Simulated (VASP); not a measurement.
# AlP (F-43m) in VASP: notebook

AlP is run at these levels: PBE, LDA, r2SCAN; tasks: single point.

All numbers are computed with VASP 6.6.1; they aren't measurements. Logs are shortened: lines on timing, memory, paths and dates and some standing lists are left out, and cuts for length are marked.

## Step 1: The cell of the first run

Symmetry: F-43m, No. 216, cubic system. Conventional cell: a = 5.479 Å, b = 5.479 Å, c = 5.479 Å, α = 90.00°, β = 90.00°, γ = 90.00°. Al (site symmetry -43m) has 4 P at 2.37 Å within 3.1 Å. Within 3.1 Å of P (site symmetry -43m) lie 4 Al at 2.37 Å.

## Step 2: Single point, PBE

File INCAR:

```
PREC     = Accurate       # precision mode
ENCUT    = 500            # plane-wave cutoff, eV
EDIFF    = 1E-6           # SCF threshold, eV
ISMEAR   = 0              # smearing method
SIGMA    = 0.01           # smearing width, eV
LREAL    = False          # projectors in reciprocal space
LASPH    = True           # aspherical terms in the spheres
NELM     = 120            # most SCF steps
ALGO     = Normal         # electronic algorithm
ISIF     = 2              # what is computed and relaxed
LWAVE    = False          # write WAVECAR
LCHARG   = False          # write CHGCAR
GGA      = PE             # functional
NBANDS   = 11             # bands
GGA_COMPAT= False
```

File KPOINTS:

```
Automatic mesh
0
Gamma
  4 4 4
```

File POSCAR:

```
AlP
1.0
    0.0000000000      2.7392572093      2.7392572093
    2.7392572093      0.0000000000      2.7392572093
    2.7392572093      2.7392572093      0.0000000000
Al P
1 1
Direct
    0.0000000000      0.0000000000      0.0000000000
    0.2500000000      0.2500000000      0.2500000000
```

Potentials or basis: VASP PAW PBE potentials, release 64 (Al, P).

On the command line:

```
cat potpaw_PBE.64/Al/POTCAR potpaw_PBE.64/P/POTCAR > POTCAR
mpirun -np 1 vasp_std > vasp.out
```

OUTCAR:

```text
PREC = Accurate
   ENCUT = 500
   EDIFF = 1E-6
   ISMEAR = 0
   LREAL = False
   LASPH = True
   NELM = 120
   ISIF = 2
   GGA = PE

 ion  position               nearest neighbor table
   1  0.000  0.000  0.000-   2 2.37   2 2.37   2 2.37   2 2.37
   2  0.250  0.250  0.250-   1 2.37   1 2.37   1 2.37   1 2.37

  LATTYP: Found a face centered cubic cell.
 ALAT       =     5.4785144186

  Lattice vectors:

 A1 = (   0.0000000000,   2.7392572093,   2.7392572093)
 A2 = (   2.7392572093,   0.0000000000,   2.7392572093)
 A3 = (   2.7392572093,   2.7392572093,   0.0000000000)

Analysis of symmetry for initial positions (statically):
=====================================================================
 Subroutine PRICEL returns:
 Original cell was already a primitive cell.

 Routine SETGRP: Setting up the symmetry group for a
 face centered cubic supercell.

 Subroutine GETGRP returns: Found 24 space group operations
 (whereof 24 operations were pure point group operations)
 out of a pool of 48 trial point group operations.

The static configuration has the point symmetry T_d .

Analysis of symmetry for dynamics (positions and initial velocities):
=====================================================================
 Subroutine PRICEL returns:
 Original cell was already a primitive cell.

 Routine SETGRP: Setting up the symmetry group for a
 face centered cubic supercell.

 Subroutine GETGRP returns: Found 24 space group operations
 (whereof 24 operations were pure point group operations)
 out of a pool of 48 trial point group operations.

The dynamic configuration has the point symmetry T_d .

 Subroutine INISYM returns: Found 24 space group operations
 (whereof 24 operations are pure point group operations),
 and found     1 'primitive' translations

----------------------------------------------------------------------------------------

                                     Primitive cell

  volume of cell :      41.1082

  direct lattice vectors                    reciprocal lattice vectors
     0.000000000  2.739257209  2.739257209    -0.182531234  0.182531234  0.182531234
     2.739257209  0.000000000  2.739257209     0.182531234 -0.182531234  0.182531234
     2.739257209  2.739257209  0.000000000     0.182531234  0.182531234 -0.182531234

  length of vectors
     3.873894696  3.873894696  3.873894696     0.316153372  0.316153372  0.316153372

  position of ions in fractional coordinates (direct lattice)
[... 68 lines left out ...]
   ISIF   =      2    stress and relaxation
   ISYM   =      2    0-nonsym 1-usesym 2-fastsym
   POTIM  = 0.5000    time-step for ionic-motion
   TEBEG  =    0.0;   TEEND  =   0.0 temperature during run
   PSTRESS=    0.0 pullay stress
   NELECT =       8.0000    total number of electrons
   NUPDOWN=      -1.0000    fix difference up-down
   EMIN   =  10.00;   EMAX   =-10.00  energy-range for DOS
   EFERMI =   0.00;   METHOD = LEGACY
   ISMEAR =     0;   SIGMA  =   0.01  broadening in eV -4-tet -1-fermi 0-gaus
   EFERMI_NEDOS =   21; number of points for ismear=-14 and -15
   IALGO  =     38    algorithm
   IMIX   =      4    mixing-type and parameters
     AMIX     =   0.40;   BMIX     =  1.00
     AMIX_MAG =   1.60;   BMIX_MAG =  1.00
  volume/ion in A,a.u.               =      20.55       138.71
  Fermi-wavevector in a.u.,A,eV,Ry     =   0.948700  1.792782 12.245662  0.900031
  Thomas-Fermi vector in A             =   2.076913
   LORBIT       =      0    0 simple, 1 ext, 2 COOP (PROOUT), +10 PAW based schemes
   GGA     = PE    functional components
   LHFCALC =     F    Hartree Fock is set to
   AEXX    =    0.0000 exact exchange contribution
   IVDW    =     0    specifies the selected vdW correction
   LEPSILON=     F    determine dielectric tensor
   LRPA    =     F    only Hartree local field effects (RPA)
 non-spin polarized calculation
 Gauss-broadening in eV      SIGMA  =   0.01
  energy-cutoff  :      500.00
  volume of cell :       41.11
 maximum number of plane-waves:      1056
   NGX = 15   NGY = 15   NGZ = 15

 number of electron       8.0000001 magnetization

 Free energy of the ion-electron system (eV)
  ---------------------------------------------------
  ext. energy  EPLUGINS =         0.00000000
  ---------------------------------------------------
  free energy    TOTEN  =       -10.27969872 eV

  energy without entropy =      -10.27969872  energy(sigma->0) =      -10.27969872

 E-fermi :   4.6195     XC(G=0):  -9.1524

 val. band max:        4.5260901213   @ k =   0.0000   0.0000   0.0000
 cond. band min:       6.1013667543   @ k =   0.5000   0.5000   0.0000
 fundamental gap:      1.5752766330
 Fermi energy:         4.6194659721

 k-point     1 :       0.0000    0.0000    0.0000
  band No.  band energies     occupation
      1      -6.9262      2.00000
      2       4.5261      2.00000
      3       4.5261      2.00000
      4       4.5261      2.00000
      5       7.7391      0.00000
      6       9.0484      0.00000
      7       9.0484      0.00000
      8       9.0484      0.00000
      9      13.3274      0.00000
     10      13.3274      0.00000
     11      14.7269      0.00000
[... 85 lines left out ...]
 k-point     8 :      -0.2500    0.5000    0.2500
  band No.  band energies     occupation
      1      -4.5600      2.00000
      2      -0.3845      2.00000
      3       1.3822      2.00000
      4       1.7329      2.00000
      5       8.8361      0.00000
      6      10.4040      0.00000
      7      10.6510      0.00000
      8      10.8515      0.00000
      9      15.7179      0.00000
     10      16.4156      0.00000
     11      17.7523      0.00000

------------------------ aborting loop because EDIFF is reached ----------------------------------------

  FORCE on cell =-STRESS in cart. coord.  units (eV):
  Direction    XX          YY          ZZ          XY          YZ          ZX
  --------------------------------------------------------------------------------------
  -------------------------------------------------------------------------------------
  Total        0.4267555      0.4267555      0.4267555      0.0000000      0.0000000      0.0000000
  in kB       16.6326423     16.6326423     16.6326423      0.0000000      0.0000000      0.0000000
  external PRESSURE =      16.6326423 kB  Pullay stress =       0.0000000 kB

 VOLUME and BASIS-vectors are now :
 -----------------------------------------------------------------------------
  energy-cutoff  :      500.00
  volume of cell :       41.11
      direct lattice vectors                 reciprocal lattice vectors
     0.000000000  2.739257209  2.739257209    -0.182531234  0.182531234  0.182531234
     2.739257209  0.000000000  2.739257209     0.182531234 -0.182531234  0.182531234
     2.739257209  2.739257209  0.000000000     0.182531234  0.182531234 -0.182531234

 POSITION                                       TOTAL-FORCE (eV/Angst)
 -----------------------------------------------------------------------------------
      0.00000      0.00000      0.00000         0.000000     -0.000000     -0.000000
      1.36963      1.36963      1.36963        -0.000000      0.000000      0.000000
 -----------------------------------------------------------------------------------
    total drift:                               -0.000000     -0.000000      0.000000

  FREE ENERGIE OF THE ION-ELECTRON SYSTEM (eV)
  ---------------------------------------------------
  free  energy   TOTEN  =       -10.2796987238 eV

  energy  without entropy=      -10.2796987238  energy(sigma->0) =      -10.27969872
```

OSZICAR:

```text
N       E                     dE             d eps       ncg     rms          rms(c)
DAV:   1     0.105744892523E+02    0.10574E+02   -0.29399E+03   176   0.529E+02
DAV:   2    -0.986179185251E+01   -0.20436E+02   -0.19976E+02   224   0.954E+01
DAV:   3    -0.106461197425E+02   -0.78433E+00   -0.78315E+00   228   0.171E+01
DAV:   4    -0.106531770107E+02   -0.70573E-02   -0.70567E-02   206   0.199E+00
DAV:   5    -0.106533249385E+02   -0.14793E-03   -0.14793E-03   233   0.272E-01    0.451E+00
DAV:   6    -0.103245634104E+02    0.32876E+00   -0.65076E-01   200   0.301E+00    0.288E+00
DAV:   7    -0.102786176983E+02    0.45946E-01   -0.24158E-01   203   0.201E+00    0.148E+00
DAV:   8    -0.102795800485E+02   -0.96235E-03   -0.17215E-02   197   0.639E-01    0.244E-01
DAV:   9    -0.102794983805E+02    0.81668E-04   -0.83369E-04   208   0.158E-01    0.104E-01
DAV:  10    -0.102796941859E+02   -0.19581E-03   -0.29017E-04   197   0.895E-02    0.139E-02
DAV:  11    -0.102796979082E+02   -0.37223E-05   -0.23755E-05   233   0.224E-02    0.103E-02
DAV:  12    -0.102796987238E+02   -0.81558E-06   -0.13245E-06   200   0.677E-03
   1 F= -.10279699E+02 E0= -.10279699E+02  d E =-.359630E-41
```

Run time: 5 s. Hardware: 1 thread of Intel Xeon 8259CL, shared host; peak memory 0.15 GiB.

What came out:

| Item | Value |
| --- | --- |
| Free energy | -10.2797 eV |
| Pressure | 1.7 GPa |
| Band gap on the k mesh | 1.58 eV, indirect (least direct gap 3.21 eV) |

Levels at points of the mesh, in eV from the valence-band top:
```tsv
k point	band 1	band 2	band 3	band 4	band 5	band 6	band 7	band 8
(0.00, 0.00, 0.00)	-11.45	0.00	0.00	0.00	3.21	4.52	4.52	4.52
(0.50, 0.00, 0.00)	-9.79	-5.50	-0.76	-0.76	2.76	4.79	4.79	8.23
(0.50, 0.50, 0.00)	-9.13	-5.29	-2.09	-2.09	1.58	2.45	10.97	10.97
```

Caveat: the k points lie up to 0.50 Å⁻¹ apart. A k mesh can miss the band edges.

## Step 3: Single point, LDA

File INCAR:

```
  ALGO = Normal
  EDIFF = 1E-6
  ENCUT = 500
  GGA = CA
  GGA_COMPAT = False
  ISIF = 2
  ISMEAR = 0
  LASPH = True
  LCHARG = False
  LREAL = False
  LWAVE = False
  NBANDS = 11
  NELM = 120
  PREC = Accurate
  SIGMA = 0.01
```

File KPOINTS:

```
k-points
0
Gamma
  4 4 4
```

POSCAR is that of step 2.

Potentials or basis: VASP PAW LDA potentials, release 64 (Al, P).

On the command line:

```
cat potpaw_LDA.64/Al/POTCAR potpaw_LDA.64/P/POTCAR > POTCAR
mpirun -np 1 vasp_std > vasp.out
```

OUTCAR:

```text
EDIFF = 1E-6
   ENCUT = 500
   GGA = CA
   ISIF = 2
   ISMEAR = 0
   LASPH = True
   LREAL = False
   NELM = 120
   PREC = Accurate

 ion  position               nearest neighbor table
   1  0.000  0.000  0.000-   2 2.37   2 2.37   2 2.37   2 2.37
   2  0.250  0.250  0.250-   1 2.37   1 2.37   1 2.37   1 2.37

  LATTYP: Found a face centered cubic cell.
 ALAT       =     5.4785144186

  Lattice vectors:

 A1 = (   0.0000000000,   2.7392572093,   2.7392572093)
[... 279 lines left out ...]
------------------------ aborting loop because EDIFF is reached ----------------------------------------

  FORCE on cell =-STRESS in cart. coord.  units (eV):
  Direction    XX          YY          ZZ          XY          YZ          ZX
  --------------------------------------------------------------------------------------
  -------------------------------------------------------------------------------------
  Total       -0.4291992     -0.4291992     -0.4291992     -0.0000000      0.0000000      0.0000000
  in kB      -16.7278871    -16.7278871    -16.7278871     -0.0000000      0.0000000      0.0000000
  external PRESSURE =     -16.7278871 kB  Pullay stress =       0.0000000 kB

 VOLUME and BASIS-vectors are now :
 -----------------------------------------------------------------------------
  energy-cutoff  :      500.00
  volume of cell :       41.11
      direct lattice vectors                 reciprocal lattice vectors
     0.000000000  2.739257209  2.739257209    -0.182531234  0.182531234  0.182531234
     2.739257209  0.000000000  2.739257209     0.182531234 -0.182531234  0.182531234
     2.739257209  2.739257209  0.000000000     0.182531234  0.182531234 -0.182531234

 POSITION                                       TOTAL-FORCE (eV/Angst)
 -----------------------------------------------------------------------------------
      0.00000      0.00000      0.00000         0.000000      0.000000     -0.000000
      1.36963      1.36963      1.36963        -0.000000     -0.000000      0.000000
 -----------------------------------------------------------------------------------
    total drift:                               -0.000000     -0.000000      0.000000

  FREE ENERGIE OF THE ION-ELECTRON SYSTEM (eV)
  ---------------------------------------------------
  free  energy   TOTEN  =       -11.3041760360 eV

  energy  without entropy=      -11.3041760360  energy(sigma->0) =      -11.30417604
```

It took 4.1 s on 1 thread of Intel Xeon 8259CL, shared host; peak memory 0.13 GiB.

Results:

* Free energy: -11.3042 eV
* Pressure: -1.7 GPa
* Band gap on the k mesh: 1.43 eV, indirect (least direct gap 3.02 eV)

Caveat: the k points lie up to 0.50 Å⁻¹ apart.

## Step 4: Single point, r2SCAN

POSCAR is that of step 3.

File INCAR.step1:

```
PREC = Accurate
ENCUT = 550
ISMEAR = 0
SIGMA = 0.01
LREAL = False
LASPH = True
NELM = 120
NBANDS = 11
GGA = PE
ALGO = Normal
EDIFF = 1E-5
LWAVE = True
LCHARG = False
GGA_COMPAT = False
```

File INCAR.step2:

```
PREC = Accurate
ENCUT = 550
EDIFF = 1E-6
ISMEAR = 0
SIGMA = 0.01
LREAL = False
LASPH = True
NELM = 120
ALGO = Normal
ISIF = 2
LWAVE = False
LCHARG = False
METAGGA = R2SCAN
LMIXTAU = True
NBANDS = 11
ISTART = 1
GGA_COMPAT = False
```

File KPOINTS:

```
Automatic mesh
0
Gamma
  4 4 4
```

Potentials or basis: VASP PAW PBE potentials, release 64 (Al, P).

On the command line:

```
cat potpaw_PBE.64/Al/POTCAR potpaw_PBE.64/P/POTCAR > POTCAR
cp INCAR.step1 INCAR
mpirun -np 1 vasp_std > vasp.out
cp INCAR.step2 INCAR
mpirun -np 1 vasp_std > vasp.out
```

Run time: 31 s. Hardware: 1 thread of Intel Xeon 8259CL, shared host; peak memory 0.17 GiB.

It converged, with:

```yaml
Free_energy: -17.1242 eV
Pressure: 0.1 GPa
Band_gap_on_the_k_mesh: 1.91 eV, indirect (least direct gap 3.91 eV)
```

Levels at points of the mesh, in eV from the valence-band top:
```
           k point  band 1  band 2  band 3  band 4  band 5  band 6  band 7  band 8  band 9
(0.00, 0.00, 0.00)  -11.93    0.00    0.00    0.00    3.91    4.95    4.95    4.95    9.28
(0.50, 0.00, 0.00)  -10.20   -5.64   -0.79   -0.79    3.27    5.20    5.20    8.90   12.12
(0.50, 0.50, 0.00)   -9.52   -5.41   -2.16   -2.16    1.91    2.83   11.89   11.89   12.71
```

Caveat: the k points lie up to 0.50 Å⁻¹ apart; the PAW data sets were made with another functional, which shifts forces and pressure a little.

## Step 5: Single point, PBE

File INCAR:

```
PREC = Accurate ; ENCUT = 500
EDIFF = 1E-6 ; ISMEAR = 0
SIGMA = 0.01 ; LREAL = False
LASPH = True ; NELM = 120
ALGO = Normal ; ISIF = 2
LWAVE = False ; LCHARG = False
GGA = PE ; NBANDS = 11
GGA_COMPAT = False
```

File KPOINTS:

```
regular mesh
0
Gamma
  8 8 8
```

POSCAR is that of step 4.

On the command line:

```
cat potpaw_PBE.64/Al/POTCAR potpaw_PBE.64/P/POTCAR > POTCAR
mpirun -np 1 vasp_std > vasp.out
```

Wall time 13 s (1 thread of Intel Xeon 8259CL, shared host); peak memory 0.15 GiB.

It converged, with:

| Quantity | Value |
| --- | --- |
| Free energy | -10.3743 eV |
| Pressure | 1.3 GPa |
| Band gap on the k mesh | 1.60 eV, indirect (least direct gap 3.22 eV) |

Levels at points of the mesh, in eV from the valence-band top:
```
           k point  band 2  band 3  band 4  band 5  band 6  band 7
(0.00, 0.00, 0.00)    0.00    0.00    0.00    3.22    4.55    4.55
(0.50, 0.00, 0.00)   -5.48   -0.76   -0.76    2.78    4.82    4.82
(0.50, 0.50, 0.00)   -5.27   -2.08   -2.08    1.60    2.47   10.99
```

A k mesh can miss the band edges. Expect the measured gap to be larger: semilocal functionals such as PBE lack the derivative discontinuity.

## Step 6: Overview

```csv
level,potentials or basis,k mesh,cutoff (eV),gap on the mesh (eV),pressure (GPa)
PBE,"VASP PAW PBE potentials, release 64 (Al, P)",4 × 4 × 4,500,1.58,1.7
LDA,"VASP PAW LDA potentials, release 64 (Al, P)",4 × 4 × 4,500,1.43,-1.7
r2SCAN,"VASP PAW PBE potentials, release 64 (Al, P)",4 × 4 × 4,550,1.91,0.1
PBE,"VASP PAW PBE potentials, release 64 (Al, P)",8 × 8 × 8,500,1.60,1.3
```

Alike in all rows: task single point; no spin polarisation; cell as given; smearing gaussian 0.01 eV.

Caveats: some runs use coarse meshes; the PAW data sets were made with another functional, which shifts forces and pressure a little (some runs).

Total energies depend on the potentials used, so only differences within one code and one set of settings carry meaning.
